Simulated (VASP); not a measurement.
Ti3O5, 16 atoms in the cell. It takes space group C2/m (No. 12, monoclinic). Conventional cell: a = 9.726 Å, b = 3.837 Å, c = 9.314 Å, α = 90.00°, β = 91.16°, γ = 90.00°. Ti (site symmetry m) has 6 O at 1.95 to 2.14 Å within 2.6 Å. Within 2.7 Å of Ti (site symmetry m) lie 6 O at 1.97 to 2.14 Å and 1 Ti at 2.66 Å. Ti (site symmetry m) has 6 O at 1.88 to 2.17 Å within 2.5 Å. Within 2.9 Å of O (site symmetry m) lie 3 Ti at 1.95 to 2.01 Å and 8 O at 2.61 to 2.90 Å. Within 3.1 Å of O (site symmetry m) lie 4 Ti at 1.97 to 2.17 Å and 11 O at 2.65 to 3.01 Å. Within 2.5 Å of O (site symmetry m) lie 3 Ti at 1.88 to 1.97 Å. O (site symmetry m) has 4 Ti at 1.96 to 2.13 Å and 4 O at 2.61 to 2.67 Å within 2.7 Å. O (site symmetry m) has 4 Ti at 1.99 to 2.14 Å within 2.6 Å. 

| Quantity | Value |
| --- | --- |
| Program | VASP 6.6.1 |
| Task | electric field gradients |
| Functional | r2SCAN |
| Potentials or basis | VASP PAW PBE potentials, release 64 (Ti_sv, O) |
| Cutoff | 520 eV |
| k mesh | 9 × 9 × 4 |
| Occupations | fermi-dirac, width 0.05 eV |
| Spin | no spin polarisation |
| Dipole correction | no |
| Further INCAR settings | LREAL = Auto; ALGO = Normal; EDIFF = 1e-08; NBANDS = 80 |

Potentials or basis: VASP PAW PBE potentials, release 64 (Ti_sv, O).

The run is started by

```bash
$ cat potpaw_PBE.64/Ti_sv/POTCAR potpaw_PBE.64/O/POTCAR > POTCAR
$ cp INCAR.step1 INCAR
$ mpirun -np 4 vasp_std > vasp.out
$ cp INCAR.step2 INCAR
$ mpirun -np 4 vasp_std > vasp.out
```

Hardware: 4 MPI ranks on Intel(R) Xeon(R) 6975P-C (Granite Rapids), with other jobs on the host.

How long does it take, and how much memory?

Run time: 27 min on 4 MPI ranks on Intel(R) Xeon(R) 6975P-C (Granite Rapids), on a shared host, peak memory 0.91 GiB a rank. Counts: k points 95.
